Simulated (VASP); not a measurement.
# Al (Fm-3m) in VASP: single point with PBE

Aim: the single point of Al with PBE.

All numbers are computed with VASP 6.6.1; they aren't measurements. Logs are shortened: lines on timing, memory, paths and dates and some standing lists are left out, and cuts for length are marked.

### Step 1. The cell of the first run

It takes space group Fm-3m (No. 225, cubic). The conventional cell has a = 4.041 Å, b = 4.041 Å, c = 4.041 Å, α = 90.00°, β = 90.00°, γ = 90.00°. Al (site symmetry m-3m) has 12 Al at 2.86 Å within 3.8 Å.

### Step 2. Single point, PBE

The input, INCAR:

```
ALGO = Normal
EDIFF = 1E-6
ENCUT = 500
GGA = PE
GGA_COMPAT = F
ISIF = 2
ISMEAR = 0
LASPH = T
LCHARG = F
LREAL = F
LWAVE = F
NBANDS = 8
NELM = 120
PREC = Accurate
SIGMA = 0.1
```

The input, KPOINTS:

```
k-points
0
Gamma
  18 18 18
```

The input, POSCAR:

```
Al
1.0
    0.0000000000      2.0204029284      2.0204029284
    2.0204029284      0.0000000000      2.0204029284
    2.0204029284      2.0204029284      0.0000000000
Al
1
Direct
    0.0000000000      0.0000000000      0.0000000000
```

Potentials or basis: VASP PAW PBE potentials, release 64 (Al).

On the command line:

```
$ cat potpaw_PBE.64/Al/POTCAR > POTCAR
$ mpirun -np 1 vasp_std > vasp.out
```

OUTCAR:

```text
EDIFF = 1E-6
   ENCUT = 500
   GGA = PE
   ISIF = 2
   ISMEAR = 0
   LASPH = T
   LREAL = F
   NELM = 120
   PREC = Accurate

 ion  position               nearest neighbor table
   1  0.000  0.000  0.000-

  LATTYP: Found a face centered cubic cell.
 ALAT       =     4.0408058568

  Lattice vectors:

 A1 = (   0.0000000000,   2.0204029284,   2.0204029284)
 A2 = (   2.0204029284,   0.0000000000,   2.0204029284)
 A3 = (   2.0204029284,   2.0204029284,   0.0000000000)

Analysis of symmetry for initial positions (statically):
=====================================================================
 Subroutine PRICEL returns:
 Original cell was already a primitive cell.

 Routine SETGRP: Setting up the symmetry group for a
 face centered cubic supercell.

 Subroutine GETGRP returns: Found 48 space group operations
 (whereof 48 operations were pure point group operations)
 out of a pool of 48 trial point group operations.

The static configuration has the point symmetry O_h .

Analysis of symmetry for dynamics (positions and initial velocities):
=====================================================================
 Subroutine PRICEL returns:
 Original cell was already a primitive cell.

 Routine SETGRP: Setting up the symmetry group for a
 face centered cubic supercell.

 Subroutine GETGRP returns: Found 48 space group operations
 (whereof 48 operations were pure point group operations)
 out of a pool of 48 trial point group operations.

The dynamic configuration has the point symmetry O_h .

 Subroutine INISYM returns: Found 48 space group operations
 (whereof 48 operations are pure point group operations),
 and found     1 'primitive' translations

----------------------------------------------------------------------------------------

                                     Primitive cell

  volume of cell :      16.4947

  direct lattice vectors                    reciprocal lattice vectors
     0.000000000  2.020402928  2.020402928    -0.247475389  0.247475389  0.247475389
     2.020402928  0.000000000  2.020402928     0.247475389 -0.247475389  0.247475389
     2.020402928  2.020402928  0.000000000     0.247475389  0.247475389 -0.247475389

  length of vectors
     2.857281223  2.857281223  2.857281223     0.428639947  0.428639947  0.428639947

  position of ions in fractional coordinates (direct lattice)
     0.000000000  0.000000000  0.000000000

  ion indices of the primitive-cell ions
   primitive index   ion index
                 1           1

----------------------------------------------------------------------------------------

 KPOINTS: k-points

Automatic generation of k-mesh.
 Grid dimensions read from file:
 generate k-points for:   18   18   18

 Generating k-lattice:

  Cartesian coordinates                     Fractional coordinates (reciprocal lattice)
    -0.013748633  0.013748633  0.013748633     0.055555556  0.000000000  0.000000000
     0.013748633 -0.013748633  0.013748633     0.000000000  0.055555556  0.000000000
     0.013748633  0.013748633 -0.013748633     0.000000000  0.000000000  0.055555556

  Length of vectors
     0.023813330  0.023813330  0.023813330

  Shift w.r.t. Gamma in fractional coordinates (k-lattice)
     0.000000000  0.000000000  0.000000000

 Subroutine IBZKPT returns following result:
 ===========================================

 Found    195 irreducible k-points:

 Following reciprocal coordinates:
            Coordinates               Weight
  0.000000  0.000000  0.000000      1.000000
  0.055556  0.000000  0.000000      8.000000
  0.111111  0.000000  0.000000      8.000000
  0.166667  0.000000  0.000000      8.000000
  0.222222  0.000000  0.000000      8.000000
  0.277778  0.000000  0.000000      8.000000
[... 16 lines left out ...]
 -0.277778  0.055556  0.000000     24.000000
 -0.222222  0.055556  0.000000     24.000000
 [... further k-points ...]
   k-points           NKPTS =    195   k-points in BZ     NKDIM =    195   number of bands    NBANDS=      8
   number of dos      NEDOS =    301   number of ions     NIONS =      1
   total plane-waves  NPLWV =  13824
   dimension x,y,z NGX =    24 NGY =   24 NGZ =   24
   dimension x,y,z NGXF=    48 NGYF=   48 NGZF=   48
   ions per type =               1
   NGX,Y,Z   is equivalent  to a cutoff of  13.96, 13.96, 13.96 a.u.
   NGXF,Y,Z  is equivalent  to a cutoff of  27.93, 27.93, 27.93 a.u.
 SYSTEM =  unknown system
   PREC   = accura    normal or accurate (medium, high low for compatibility)
   ISTART =      0    job   : 0-new  1-cont  2-samecut
   ICHARG =      2    charge: 1-file 2-atom 10-const
   ISPIN  =      1    spin polarized calculation?
   LNONCOLLINEAR =      F non collinear calculations
   LSORBIT =      F    spin-orbit coupling
   LASPH  =      T    aspherical Exc in radial PAW
   ENCUT  =  500.0 eV  36.75 Ry    6.06 a.u.   5.21  5.21  5.21*2*pi/ulx,y,z
   NELM   =    120;   NELMIN=  2; NELMDL= -5     # of ELM steps
   EDIFF  = 0.1E-05   stopping-criterion for ELM
   LREAL  =      F    real-space projection
   EDIFFG = 0.1E-04   stopping-criterion for IOM
   NSW    =      0    number of steps for IOM
   IBRION =     -1    ionic relax: 0-MD 1-quasi-New 2-CG
   NFREE  =      0    steps in history (QN), initial steepest desc. (CG)
   ISIF   =      2    stress and relaxation
   ISYM   =      2    0-nonsym 1-usesym 2-fastsym
   POTIM  = 0.5000    time-step for ionic-motion
   TEBEG  =    0.0;   TEEND  =   0.0 temperature during run
   PSTRESS=    0.0 pullay stress
   NELECT =       3.0000    total number of electrons
   NUPDOWN=      -1.0000    fix difference up-down
   EMIN   =  10.00;   EMAX   =-10.00  energy-range for DOS
   EFERMI =   0.00;   METHOD = LEGACY
   ISMEAR =     0;   SIGMA  =   0.10  broadening in eV -4-tet -1-fermi 0-gaus
   EFERMI_NEDOS =   21; number of points for ismear=-14 and -15
   IALGO  =     38    algorithm
   IMIX   =      4    mixing-type and parameters
     AMIX     =   0.40;   BMIX     =  1.00
     AMIX_MAG =   1.60;   BMIX_MAG =  1.00
  volume/ion in A,a.u.               =      16.49       111.31
  Fermi-wavevector in a.u.,A,eV,Ry     =   0.927543  1.752802 11.705575  0.860336
  Thomas-Fermi vector in A             =   2.053624
   LORBIT       =      0    0 simple, 1 ext, 2 COOP (PROOUT), +10 PAW based schemes
   GGA     = PE    functional components
   LHFCALC =     F    Hartree Fock is set to
   AEXX    =    0.0000 exact exchange contribution
   IVDW    =     0    specifies the selected vdW correction
   LEPSILON=     F    determine dielectric tensor
   LRPA    =     F    only Hartree local field effects (RPA)
 non-spin polarized calculation
 Gauss-broadening in eV      SIGMA  =   0.10
  energy-cutoff  :      500.00
  volume of cell :       16.49
 maximum number of plane-waves:       444
 NGX is ok and might be reduce to    24

 number of electron       3.0000000 magnetization

 Free energy of the ion-electron system (eV)
  ---------------------------------------------------
  ext. energy  EPLUGINS =         0.00000000
  ---------------------------------------------------
  free energy    TOTEN  =        -3.74452416 eV

  energy without entropy =       -3.74159757  energy(sigma->0) =       -3.74306086

 E-fermi :   7.9948     XC(G=0): -10.1977

 val. band max:        7.9882799457   @ k =  -0.2778   0.2778   0.0556
 cond. band min:       7.9954105723   @ k =  -0.2778   0.5000   0.2222
 fundamental gap:      0.0071306266
 Fermi energy:         7.9948145872

 k-point     1 :       0.0000    0.0000    0.0000
  band No.  band energies     occupation
      1      -3.1330      2.00000
      2      20.6247      0.00000
      3      20.6247      0.00000
      4      20.6247      0.00000
      5      22.1190      0.00000
      6      22.1190      0.00000
      7      22.1190      0.00000
      8      24.4718      0.00000

 k-point     2 :       0.0556    0.0000    0.0000
  band No.  band energies     occupation
      1      -3.0491      2.00000
      2      19.1071      0.00000
      3      20.3129      0.00000
      4      20.3129      0.00000
      5      22.5616      0.00000
      6      22.5616      0.00000
      7      22.6936      0.00000
      8      25.3552      0.00000

 k-point     3 :       0.1111    0.0000    0.0000
  band No.  band energies     occupation
      1      -2.7976      2.00000
      2      16.8841      0.00000
      3      19.8014      0.00000
      4      19.8014      0.00000
      5      22.7565      0.00000
      6      23.4349      0.00000
      7      23.4349      0.00000
      8      25.9242      0.00000

 k-point     4 :       0.1667    0.0000    0.0000
  band No.  band energies     occupation
      1      -2.3795      2.00000
      2      14.6467      0.00000
      3      19.3558      0.00000
      4      19.3558      0.00000
      5      22.5941      0.00000
      6      24.0387      0.00000
      7      24.0387      0.00000
      8      25.2795      0.00000

 k-point     5 :       0.2222    0.0000    0.0000
  band No.  band energies     occupation
      1      -1.7961      2.00000
      2      12.4853      0.00000
      3      19.0285      0.00000
      4      19.0285      0.00000
      5      22.4235      0.00000
      6      23.2663      0.00000
      7      23.2663      0.00000
      8      26.2176      0.00000
[... 177 lines left out ...]
 k-point    22 :      -0.3333    0.0556    0.0000
  band No.  band energies     occupation
      1       0.2681      2.00000
      2       7.9512      1.46237
      3      17.1109      0.00000
      4      19.9209      0.00000
      5      20.0970      0.00000
      6      21.4705      0.00000
      7      23.0015      0.00000
      8      25.8848      0.00000

 k-point    23 :      -0.2778    0.0556    0.0000
  band No.  band energies     occupation
      1      -0.6915      2.00000
      2       9.8365      0.00000
      3      17.1284      0.00000
      4      20.0000      0.00000
      5      20.8998      0.00000
      6      22.3350      0.00000
      7      22.9539      0.00000
      8      26.6755      0.00000

 k-point    24 :      -0.2222    0.0556    0.0000
  band No.  band energies     occupation
      1      -1.4915      2.00000
      2      11.8452      0.00000
      3      17.2904      0.00000
      4      20.1425      0.00000
      5      21.8884      0.00000
      6      22.9393      0.00000
      7      23.3867      0.00000
      8      25.5893      0.00000

 [... further k-points ...]

------------------------ aborting loop because EDIFF is reached ----------------------------------------

  FORCE on cell =-STRESS in cart. coord.  units (eV):
  Direction    XX          YY          ZZ          XY          YZ          ZX
  --------------------------------------------------------------------------------------
  -------------------------------------------------------------------------------------
  Total       -0.0008623     -0.0008623     -0.0008623      0.0000000      0.0000000      0.0000000
  in kB       -0.0837614     -0.0837614     -0.0837614      0.0000000      0.0000000      0.0000000
  external PRESSURE =      -0.0837614 kB  Pullay stress =       0.0000000 kB

 VOLUME and BASIS-vectors are now :
 -----------------------------------------------------------------------------
  energy-cutoff  :      500.00
  volume of cell :       16.49
      direct lattice vectors                 reciprocal lattice vectors
     0.000000000  2.020402928  2.020402928    -0.247475389  0.247475389  0.247475389
     2.020402928  0.000000000  2.020402928     0.247475389 -0.247475389  0.247475389
     2.020402928  2.020402928  0.000000000     0.247475389  0.247475389 -0.247475389

 POSITION                                       TOTAL-FORCE (eV/Angst)
 -----------------------------------------------------------------------------------
      0.00000      0.00000      0.00000         0.000000      0.000000      0.000000
 -----------------------------------------------------------------------------------
    total drift:                                0.000000     -0.000000     -0.000000

  FREE ENERGIE OF THE ION-ELECTRON SYSTEM (eV)
  ---------------------------------------------------
  free  energy   TOTEN  =        -3.7445241640 eV

  energy  without entropy=       -3.7415975653  energy(sigma->0) =       -3.74306086
```

It took 10 s on 1 thread of Intel Xeon 8481C, shared host; peak memory 0.14 GiB.

What came out:

| Property | Result |
| --- | --- |
| Free energy | -3.7445 eV |
| Pressure | 0.0 GPa |
| Band gap on the k mesh | zero (an odd number of electrons rules out a gap without spin polarisation) |

Levels at points of the mesh, in eV from the Fermi level:
| k point | band 1 | band 2 | band 3 | band 4 | band 5 | band 6 |
| --- | --- | --- | --- | --- | --- | --- |
| (0.00, 0.00, 0.00) | -11.13 | 12.63 | 12.63 | 12.63 | 14.12 | 14.12 |
| (0.50, 0.00, 0.00) | -4.59 | -4.37 | 11.42 | 11.42 | 11.47 | 11.47 |
| (0.50, 0.50, 0.00) | -2.92 | -1.59 | 5.27 | 5.60 | 5.60 | 9.08 |
